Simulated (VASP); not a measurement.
# ZnCd3O4 (P-4m2) in VASP: notebook

Runs on ZnCd3O4. Level: PBE. Tasks: single point.

Everything below comes from runs of VASP 6.6.1. Logs are shortened: lines on timing, memory, paths and dates and some standing lists are left out, and cuts for length are marked.

**1. The cell of the first run**

The structure is tetragonal, space group P-4m2 (No. 115). Conventional cell: a = 3.285 Å, b = 3.285 Å, c = 10.187 Å, α = 90.00°, β = 90.00°, γ = 90.00°. Within 2.6 Å of Zn (site symmetry -4m2) lie 4 O at 1.93 Å. Within 2.8 Å of Cd (site symmetry 2mm) lie 4 O at 2.13 Å. Within 2.8 Å of Cd (site symmetry -4m2) lie 4 O at 2.13 Å. Within 2.6 Å of O (site symmetry 2mm) lie 2 Zn at 1.93 Å and 2 Cd at 2.13 Å. Within 2.8 Å of O (site symmetry 2mm) lie 4 Cd at 2.13 Å.

**2. Single point, PBE (13.75 Å³/atom)**

Input file INCAR:

```
SYSTEM = ZnCd3O4
PREC = Accurate
ENCUT = 600
EDIFF = 1E-6
ISMEAR = 0
SIGMA = 0.1
LREAL = .False.
LASPH = .True.
NELM = 120
ALGO = Normal
ISIF = 2
LWAVE = .False.
LCHARG = .False.
GGA = PE
NBANDS = 46
GGA_COMPAT = .False.
```

Input file KPOINTS:

```
regular mesh
0
Gamma
  10 10 4
  0 0 0
```

Input file POSCAR:

```
ZnCd3O4
1.0
    3.2854922590      0.0000000000      0.0000000000
    0.0000000000      3.2854922590      0.0000000000
    0.0000000000      0.0000000000     10.1874910688
Zn Cd O
1 3 4
Direct
    0.5000000000      0.5000000000      0.0000000000
    0.0000000000      0.0000000000      0.7660105794
    0.0000000000      0.0000000000      0.2339894206
    0.5000000000      0.5000000000      0.5000000000
    0.5000000000      0.0000000000      0.8998297721
    0.0000000000      0.5000000000      0.1001702279
    0.5000000000      0.0000000000      0.3669578889
    0.0000000000      0.5000000000      0.6330421111
```

Potentials or basis: VASP PAW PBE potentials, release 64 (Zn, Cd, O).

Launch:

```sh
cat potpaw_PBE.64/Zn/POTCAR potpaw_PBE.64/Cd/POTCAR potpaw_PBE.64/O/POTCAR > POTCAR
mpirun -np 1 vasp_std > vasp.out
```

OUTCAR:

```text
SYSTEM = ZnCd3O4
   PREC = Accurate
   ENCUT = 600
   EDIFF = 1E-6
   ISMEAR = 0
   LREAL = .False.
   LASPH = .True.
   NELM = 120
   ISIF = 2
   GGA = PE

 ion  position               nearest neighbor table
   1  0.500  0.500  0.000-   5 1.93   6 1.93   5 1.93   6 1.93   2 3.33   3 3.33   2 3.33   2 3.33
                             3 3.33   3 3.33   2 3.33   3 3.33
   2  0.000  0.000  0.766-   8 2.13   8 2.13   5 2.13   5 2.13   1 3.33   1 3.33   1 3.33   1 3.33
                             4 3.57   4 3.57   4 3.57   4 3.57
   3  0.000  0.000  0.234-   7 2.13   7 2.13   6 2.13   6 2.13   1 3.33   1 3.33   1 3.33   1 3.33
                             4 3.57   4 3.57   4 3.57   4 3.57
   4  0.500  0.500  0.500-   8 2.13   8 2.13   7 2.13   7 2.13   2 3.57   3 3.57   2 3.57   2 3.57
                             3 3.57   3 3.57   2 3.57   3 3.57
   5  0.500  0.000  0.900-   1 1.93   1 1.93   2 2.13   2 2.13
   6  0.000  0.500  0.100-   1 1.93   1 1.93   3 2.13   3 2.13
   7  0.500  0.000  0.367-   3 2.13   3 2.13   4 2.13   4 2.13
   8  0.000  0.500  0.633-   2 2.13   2 2.13   4 2.13   4 2.13

  LATTYP: Found a simple tetragonal cell.
 ALAT       =     3.2854922590
 C/A-ratio  =     3.1007502881

  Lattice vectors:

 A1 = (   3.2854922590,   0.0000000000,   0.0000000000)
 A2 = (   0.0000000000,   3.2854922590,   0.0000000000)
 A3 = (   0.0000000000,   0.0000000000,  10.1874910688)

Analysis of symmetry for initial positions (statically):
=====================================================================
 Subroutine PRICEL returns:
 Original cell was already a primitive cell.

 Routine SETGRP: Setting up the symmetry group for a
 simple tetragonal supercell.

 Subroutine GETGRP returns: Found  8 space group operations
 (whereof  8 operations were pure point group operations)
 out of a pool of 16 trial point group operations.

The static configuration has the point symmetry D_2d.

Analysis of symmetry for dynamics (positions and initial velocities):
=====================================================================
 Subroutine PRICEL returns:
 Original cell was already a primitive cell.

 Routine SETGRP: Setting up the symmetry group for a
 simple tetragonal supercell.

 Subroutine GETGRP returns: Found  8 space group operations
 (whereof  8 operations were pure point group operations)
 out of a pool of 16 trial point group operations.

The dynamic configuration has the point symmetry D_2d.
[... 103 lines left out ...]
   ISTART =      0    job   : 0-new  1-cont  2-samecut
   ICHARG =      2    charge: 1-file 2-atom 10-const
   ISPIN  =      1    spin polarized calculation?
   LNONCOLLINEAR =      F non collinear calculations
   LSORBIT =      F    spin-orbit coupling
   LASPH  =      T    aspherical Exc in radial PAW
   ENCUT  =  600.0 eV  44.10 Ry    6.64 a.u.   6.56  6.56 20.35*2*pi/ulx,y,z
   NELM   =    120;   NELMIN=  2; NELMDL= -5     # of ELM steps
   EDIFF  = 0.1E-05   stopping-criterion for ELM
   LREAL  =      F    real-space projection
[... 7 lines left out ...]
   TEBEG  =    0.0;   TEEND  =   0.0 temperature during run
   PSTRESS=    0.0 pullay stress
   NELECT =      72.0000    total number of electrons
   NUPDOWN=      -1.0000    fix difference up-down
   EMIN   =  10.00;   EMAX   =-10.00  energy-range for DOS
   EFERMI =   0.00;   METHOD = LEGACY
   ISMEAR =     0;   SIGMA  =   0.10  broadening in eV -4-tet -1-fermi 0-gaus
   EFERMI_NEDOS =   21; number of points for ismear=-14 and -15
   IALGO  =     38    algorithm
   IMIX   =      4    mixing-type and parameters
     AMIX     =   0.40;   BMIX     =  1.00
     AMIX_MAG =   1.60;   BMIX_MAG =  1.00
  volume/ion in A,a.u.               =      13.75        92.76
  Fermi-wavevector in a.u.,A,eV,Ry     =   1.421553  2.686345 27.494816  2.020812
  Thomas-Fermi vector in A             =   2.542350
   LORBIT       =      0    0 simple, 1 ext, 2 COOP (PROOUT), +10 PAW based schemes
   GGA     = PE    functional components
   LHFCALC =     F    Hartree Fock is set to
   AEXX    =    0.0000 exact exchange contribution
   IVDW    =     0    specifies the selected vdW correction
   LEPSILON=     F    determine dielectric tensor
   LRPA    =     F    only Hartree local field effects (RPA)
 non-spin polarized calculation
 Gauss-broadening in eV      SIGMA  =   0.10
  energy-cutoff  :      600.00
  volume of cell :      109.97
 maximum number of plane-waves:      3713
 NGX is ok and might be reduce to    28

 number of electron      72.0000029 magnetization

 Free energy of the ion-electron system (eV)
  ---------------------------------------------------
  ext. energy  EPLUGINS =         0.00000000
  ---------------------------------------------------
  free energy    TOTEN  =       -31.03518463 eV

  energy without entropy =      -31.03453085  energy(sigma->0) =      -31.03485774

 E-fermi :   1.5573     XC(G=0): -10.8790

 val. band max:        1.4919425934   @ k =   0.0000   0.0000   0.0000
 cond. band min:       1.8310228196   @ k =   0.0000   0.0000   0.2500
 fundamental gap:      0.3390802262
 Fermi energy:         1.5573128365

 k-point     1 :       0.0000    0.0000    0.0000
  band No.  band energies     occupation
      1     -16.4998      2.00000
      2     -16.0859      2.00000
      3     -16.0084      2.00000
      4     -15.7965      2.00000
      5      -6.3319      2.00000
      6      -6.2551      2.00000
[... 1165 lines left out ...]
     45      12.0733      0.00000
     46      12.6615      0.00000

 [... further k-points ...]
[... 5 lines left out ...]
  --------------------------------------------------------------------------------------
  -------------------------------------------------------------------------------------
  Total       12.3948158     12.3948158     12.7013743      0.0000000      0.0000000      0.0000000
  in kB      180.5853521    180.5853521    185.0517338      0.0000000      0.0000000      0.0000000
  external PRESSURE =     182.0741460 kB  Pullay stress =       0.0000000 kB

 VOLUME and BASIS-vectors are now :
 -----------------------------------------------------------------------------
  energy-cutoff  :      600.00
  volume of cell :      109.97
      direct lattice vectors                 reciprocal lattice vectors
     3.285492259  0.000000000  0.000000000     0.304368393  0.000000000  0.000000000
     0.000000000  3.285492259  0.000000000     0.000000000  0.304368393  0.000000000
     0.000000000  0.000000000 10.187491069     0.000000000  0.000000000  0.098159595

 POSITION                                       TOTAL-FORCE (eV/Angst)
 -----------------------------------------------------------------------------------
      1.64275      1.64275      0.00000        -0.000000     -0.000000     -0.000000
      0.00000      0.00000      7.80373         0.000000     -0.000000      0.005484
      0.00000      0.00000      2.38377        -0.000000     -0.000000     -0.005484
      1.64275      1.64275      5.09375        -0.000000      0.000000     -0.000000
      1.64275      0.00000      9.16701        -0.000000     -0.000000      0.072781
      0.00000      1.64275      1.02048        -0.000000     -0.000000     -0.072781
      1.64275      0.00000      3.73838        -0.000000     -0.000000      0.000226
      0.00000      1.64275      6.44911         0.000000     -0.000000     -0.000226
 -----------------------------------------------------------------------------------
    total drift:                                0.000000      0.000000      0.000000

  FREE ENERGIE OF THE ION-ELECTRON SYSTEM (eV)
  ---------------------------------------------------
  free  energy   TOTEN  =       -31.0351846320 eV

  energy  without entropy=      -31.0345308475  energy(sigma->0) =      -31.03485774
```

OSZICAR:

```text
N       E                     dE             d eps       ncg     rms          rms(c)
DAV:   1     0.820359655395E+03    0.82036E+03   -0.40434E+04  5796   0.199E+03
DAV:   2     0.519994784333E+02   -0.76836E+03   -0.73041E+03  6010   0.511E+02
DAV:   3    -0.359472701450E+02   -0.87947E+02   -0.86047E+02  6284   0.171E+02
DAV:   4    -0.387703822363E+02   -0.28231E+01   -0.28098E+01  6560   0.324E+01
DAV:   5    -0.387922721085E+02   -0.21890E-01   -0.21884E-01  6286   0.290E+00    0.259E+01
DAV:   6    -0.308537494653E+02    0.79385E+01   -0.26193E+01  9452   0.635E+01    0.184E+01
DAV:   7    -0.311230265572E+02   -0.26928E+00   -0.54869E+00  6160   0.192E+01    0.111E+01
DAV:   8    -0.311443159948E+02   -0.21289E-01   -0.13990E+00  6696   0.807E+00    0.231E+00
DAV:   9    -0.310306130538E+02    0.11370E+00   -0.29349E-01  8056   0.543E+00    0.468E-01
DAV:  10    -0.310348102624E+02   -0.41972E-02   -0.65530E-02  6038   0.136E+00    0.189E-01
DAV:  11    -0.310350597506E+02   -0.24949E-03   -0.22860E-03  7894   0.470E-01    0.108E-01
DAV:  12    -0.310351448801E+02   -0.85129E-04   -0.42324E-04  6658   0.156E-01    0.313E-02
DAV:  13    -0.310351780812E+02   -0.33201E-04   -0.13194E-04  6796   0.747E-02    0.151E-02
DAV:  14    -0.310351840349E+02   -0.59537E-05   -0.12626E-05  6224   0.239E-02    0.936E-03
DAV:  15    -0.310351846320E+02   -0.59715E-06   -0.32075E-06  5480   0.132E-02
   1 F= -.31035185E+02 E0= -.31034858E+02  d E =-.653785E-03
```

stdout:

```text
POSCAR found type information on POSCAR ZnCdO
 POSCAR found :  3 types and       8 ions
 scaLAPACK will be used
 LDA part: xc-table for (Slater+PW92), standard interpolation
 POSCAR, INCAR and KPOINTS ok, starting setup
 FFT: planning ... GRIDC
 FFT: planning ... GRID_SOFT
 FFT: planning ... GRID
 WAVECAR not read
 entering main loop
```

Wall time 6.4 min (1 thread of Oxide Virtual Turin-like, shared host); peak memory 0.44 GiB.

What came out:

* Free energy: -31.0352 eV
* Pressure: 18.2 GPa
* Largest force: 0.073 eV/Å
* Band gap on the k mesh: zero (filled and empty bands touch)

Forces in eV/Å, atoms in the order of the input:
```
Zn   0.000  0.000  0.000
Cd   0.000  0.000  0.005
Cd   0.000  0.000 -0.005
Cd   0.000  0.000  0.000
O    0.000  0.000  0.073
O    0.000  0.000 -0.073
O    0.000  0.000  0.000
O    0.000  0.000  0.000
```

Caveat: the cell stands under pressure; semilocal functionals underestimate gaps, and a narrow one can read as zero.

**3. Single point, PBE (14.21 Å³/atom)**

This run uses another cell than the first one, of 14.21 Å³/atom.

Input file INCAR:

```
PREC = Accurate
ENCUT = 600
EDIFF = 1E-6
ISMEAR = 0
SIGMA = 0.1
LREAL = F
LASPH = T
NELM = 120
ALGO = Normal
ISIF = 2
LWAVE = F
LCHARG = F
GGA = PE
NBANDS = 46
GGA_COMPAT = F
```

Input file KPOINTS:

```
Automatic mesh
0
Gamma
  10 10 4
```

Input file POSCAR:

```
ZnCd3O4
1.0
    3.3743939711      0.0000000000      0.0000000000
    0.0000000000      3.3743939711      0.0000000000
    0.0000000000      0.0000000000      9.9870054029
Zn Cd O
1 3 4
Direct
    0.5000000000      0.5000000000      0.0000000000
    0.0000000000      0.0000000000      0.7668199884
    0.0000000000      0.0000000000      0.2331800116
    0.5000000000      0.5000000000      0.5000000000
    0.5000000000      0.0000000000      0.9007788470
    0.0000000000      0.5000000000      0.0992211530
    0.5000000000      0.0000000000      0.3665572143
    0.0000000000      0.5000000000      0.6334427857
```

Potentials or basis: VASP PAW PBE potentials, release 64 (Zn, Cd, O).

Launch:

```sh
cat potpaw_PBE.64/Zn/POTCAR potpaw_PBE.64/Cd/POTCAR potpaw_PBE.64/O/POTCAR > POTCAR
mpirun -np 1 vasp_std > vasp.out
```

OUTCAR:

```text
PREC = Accurate
   ENCUT = 600
   EDIFF = 1E-6
   ISMEAR = 0
   LREAL = F
   LASPH = T
   NELM = 120
   ISIF = 2
   GGA = PE

 ion  position               nearest neighbor table
   1  0.500  0.500  0.000-   5 1.96   6 1.96   5 1.96   6 1.96   2 3.33   3 3.33   2 3.33   2 3.33
                             3 3.33   3 3.33   2 3.33   3 3.33
   2  0.000  0.000  0.767-   8 2.15   8 2.15   5 2.15   5 2.15   1 3.33   1 3.33   1 3.33   1 3.33
                             4 3.58   4 3.58   4 3.58   4 3.58
   3  0.000  0.000  0.233-   7 2.15   7 2.15   6 2.15   6 2.15   1 3.33   1 3.33   1 3.33   1 3.33
                             4 3.58   4 3.58   4 3.58   4 3.58
   4  0.500  0.500  0.500-   7 2.15   8 2.15   7 2.15   8 2.15   2 3.58   3 3.58   2 3.58   2 3.58
                             3 3.58   3 3.58   2 3.58   3 3.58
   5  0.500  0.000  0.901-   1 1.96   1 1.96   2 2.15   2 2.15
   6  0.000  0.500  0.099-   1 1.96   1 1.96   3 2.15   3 2.15
   7  0.500  0.000  0.367-   3 2.15   3 2.15   4 2.15   4 2.15
   8  0.000  0.500  0.633-   2 2.15   2 2.15   4 2.15   4 2.15

  LATTYP: Found a simple tetragonal cell.
 ALAT       =     3.3743939711
 C/A-ratio  =     2.9596441579

  Lattice vectors:

 A1 = (   3.3743939711,   0.0000000000,   0.0000000000)
 A2 = (   0.0000000000,   3.3743939711,   0.0000000000)
 A3 = (   0.0000000000,   0.0000000000,   9.9870054029)

Analysis of symmetry for initial positions (statically):
=====================================================================
 Subroutine PRICEL returns:
 Original cell was already a primitive cell.

 Routine SETGRP: Setting up the symmetry group for a
 simple tetragonal supercell.

 Subroutine GETGRP returns: Found  8 space group operations
 (whereof  8 operations were pure point group operations)
 out of a pool of 16 trial point group operations.

The static configuration has the point symmetry D_2d.

Analysis of symmetry for dynamics (positions and initial velocities):
=====================================================================
 Subroutine PRICEL returns:
 Original cell was already a primitive cell.

 Routine SETGRP: Setting up the symmetry group for a
 simple tetragonal supercell.
[... 140 lines left out ...]
  Thomas-Fermi vector in A             =   2.528185
   LORBIT       =      0    0 simple, 1 ext, 2 COOP (PROOUT), +10 PAW based schemes
   GGA     = PE    functional components
   LHFCALC =     F    Hartree Fock is set to
   AEXX    =    0.0000 exact exchange contribution
   IVDW    =     0    specifies the selected vdW correction
   LEPSILON=     F    determine dielectric tensor
   LRPA    =     F    only Hartree local field effects (RPA)
 non-spin polarized calculation
 Gauss-broadening in eV      SIGMA  =   0.10
  energy-cutoff  :      600.00
  volume of cell :      113.72
 maximum number of plane-waves:      3832
 NGX is ok and might be reduce to    28

 number of electron      71.9999979 magnetization

 Free energy of the ion-electron system (eV)
  ---------------------------------------------------
  ext. energy  EPLUGINS =         0.00000000
  ---------------------------------------------------
  free energy    TOTEN  =       -31.40162322 eV

  energy without entropy =      -31.40095620  energy(sigma->0) =      -31.40128971

 E-fermi :   1.2245     XC(G=0): -10.6912

 val. band max:        1.1576331365   @ k =   0.0000   0.0000   0.0000
 cond. band min:       1.5946371143   @ k =   0.0000   0.0000   0.2500
 fundamental gap:      0.4370039777
 Fermi energy:         1.2244667065

 k-point     1 :       0.0000    0.0000    0.0000
  band No.  band energies     occupation
      1     -16.5637      2.00000
      2     -16.1529      2.00000
      3     -16.0782      2.00000
      4     -15.8812      2.00000
      5      -6.3914      2.00000
      6      -6.3216      2.00000
[... 1165 lines left out ...]
     45      11.6638      0.00000
     46      12.2971      0.00000

 [... further k-points ...]
[... 5 lines left out ...]
  --------------------------------------------------------------------------------------
  -------------------------------------------------------------------------------------
  Total        9.2125455      9.2125455      9.4107651      0.0000000     -0.0000000      0.0000000
  in kB      129.7966160    129.7966160    132.5893547      0.0000000     -0.0000000      0.0000000
  external PRESSURE =     130.7275289 kB  Pullay stress =       0.0000000 kB

 VOLUME and BASIS-vectors are now :
 -----------------------------------------------------------------------------
  energy-cutoff  :      600.00
  volume of cell :      113.72
      direct lattice vectors                 reciprocal lattice vectors
     3.374393971  0.000000000  0.000000000     0.296349510  0.000000000  0.000000000
     0.000000000  3.374393971  0.000000000     0.000000000  0.296349510  0.000000000
     0.000000000  0.000000000  9.987005403     0.000000000  0.000000000  0.100130115

 POSITION                                       TOTAL-FORCE (eV/Angst)
 -----------------------------------------------------------------------------------
      1.68720      1.68720      0.00000         0.000000     -0.000000      0.000000
      0.00000      0.00000      7.65824         0.000000      0.000000     -0.001319
      0.00000      0.00000      2.32877         0.000000      0.000000      0.001319
      1.68720      1.68720      4.99350         0.000000      0.000000      0.000000
      1.68720      0.00000      8.99608         0.000000      0.000000      0.068971
      0.00000      1.68720      0.99092         0.000000      0.000000     -0.068971
      1.68720      0.00000      3.66081        -0.000000      0.000000      0.000945
      0.00000      1.68720      6.32620         0.000000      0.000000     -0.000945
 -----------------------------------------------------------------------------------
    total drift:                                0.000000      0.000000      0.000000

  FREE ENERGIE OF THE ION-ELECTRON SYSTEM (eV)
  ---------------------------------------------------
  free  energy   TOTEN  =       -31.4016232234 eV

  energy  without entropy=      -31.4009561969  energy(sigma->0) =      -31.40128971
```

Wall time 6.9 min (1 thread of Oxide Virtual Turin-like, shared host); peak memory 0.44 GiB.

Results:

```yaml
Free_energy: -31.4016 eV
Pressure: 13.1 GPa
Largest_force: 0.069 eV/Å
Band_gap_on_the_k_mesh: zero (filled and empty bands touch)
```

Forces in eV/Å, atoms in the order of the input:
```
Zn   0.000  0.000  0.000
Cd   0.000  0.000 -0.001
Cd   0.000  0.000  0.001
Cd   0.000  0.000  0.000
O    0.000  0.000  0.069
O    0.000  0.000 -0.069
O    0.000  0.000  0.001
O    0.000  0.000 -0.001
```

Levels at points of the mesh, in eV from the Fermi level:
```
           k point  band 32  band 33  band 34  band 35  band 36  band 37  band 38  band 39  band 40  band 41
(0.00, 0.00, 0.00)    -0.90    -0.90    -0.28    -0.27    -0.07    -0.07     2.61     2.89     5.04     7.64
(0.50, 0.00, 0.00)    -1.03    -0.78    -0.78    -0.73    -0.71     4.27     4.32     4.84     4.92     6.57
(0.50, 0.50, 0.00)    -2.22    -2.14    -2.14    -2.12    -1.88     4.84     4.84     6.68     6.68     7.76
(0.00, 0.00, 0.50)    -1.31    -0.40    -0.40    -0.27    -0.27     1.02     1.19     4.26     4.35     7.90
(0.50, 0.00, 0.50)    -1.08    -1.00    -0.78    -0.78    -0.71     4.36     4.36     4.83     4.89     6.57
(0.50, 0.50, 0.50)    -2.34    -2.30    -2.18    -2.13    -1.89     5.41     5.41     5.77     5.77     7.77
```

Caveat: the cell stands under pressure; semilocal functionals underestimate gaps, and a narrow one can read as zero.

The gap in the log of VASP goes by the Fermi energy; the results here count the filled bands.